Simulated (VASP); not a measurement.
The system is B.

```xyz
2
Lattice="2.1004 0.0000 0.0000 -1.0502 1.8190 0.0000 0.0000 0.0000 3.4026" Properties=species:S:1:pos:R:3 pbc="T T T"
B     0.0000    1.2127    0.8507
B     1.0502    0.6063    2.5520
```

This isn't the form of B at room conditions, which is rhombohedral.

| Property | Result |
| --- | --- |
| Program | VASP 6.6.1 |
| Task | relaxation of cell and atoms |
| Functional | PBE |
| Potentials or basis | VASP PAW PBE potentials, release 64 (B) |
| Cutoff | 500 eV |
| k mesh | 21 × 21 × 11 |
| Occupations | fermi-dirac, width 0.1 eV |
| Spin | no spin polarisation |

At the start: pressure -18.0 GPa; volume 6.50 Å³/atom.

Where does the relaxation end?

Over 29 steps the energy falls by 687.6 meV/atom and the volume is 7.44 Å³/atom (+14.5 %); space group P6_3/mmc (No. 194, to 0.1 Å) before and after.

The path:
```csv
step,energy change (eV),largest force (eV/Å),pressure (GPa),volume (Å³)
1,0.0000,0.0000,-18.04,13.00
2,-0.0806,0.0000,6.21,11.67
3,-0.0817,0.0000,3.19,11.80
4,-0.1260,0.0000,5.52,11.70
5,-0.2933,0.0000,21.02,11.34
6,-0.1438,0.0000,86.91,10.34
7,-0.3551,0.0000,45.27,10.92
8,-0.3236,0.0000,58.16,10.73
9,-0.3464,0.0000,51.41,10.82
10,-0.3510,0.0000,51.80,10.83
11,-0.3624,0.0000,53.02,10.84
12,-0.3815,0.0000,55.60,10.87
13,-0.4018,0.0000,61.19,10.90
14,-0.4284,0.0000,72.09,10.91
15,-0.1466,0.0000,127.76,10.73
16,-0.4552,0.0000,80.77,10.89
17,-0.4096,0.0000,100.75,10.83
18,-0.4391,0.0000,94.67,10.85
19,-0.5116,0.0000,95.25,11.04
20,-0.5348,0.0000,97.96,11.30
21,-0.6732,0.0000,86.82,11.57
22,-1.0034,0.0000,57.68,12.41
23,-1.3352,0.0000,15.23,14.19
24,-1.3662,0.0000,3.56,14.91
25,-1.3671,0.0000,1.63,15.04
26,-1.3691,0.0000,1.39,15.02
27,-1.3736,0.0000,0.70,14.95
28,-1.3736,0.0000,-0.61,14.82
29,-1.3752,0.0000,0.04,14.89
```

Final structure:
```
CELL_PARAMETERS angstrom
1.71253 0.00000 0.00000
-0.85627 1.48310 0.00000
0.00000 0.00000 5.86226
ATOMIC_POSITIONS crystal
B 0.33333 0.66667 0.25000
B 0.66667 0.33333 0.75000
```

Caveat: a cell axis changed by over 15 % at a fixed basis, so the end point is rough.

Cost: the PBE cell relaxation behind this (2 atoms in its input) took 4.5 min on one MPI rank of Intel Xeon 8481C. Launch command: `mpirun -np 1 vasp_std > vasp.out`. The host was shared with other jobs.
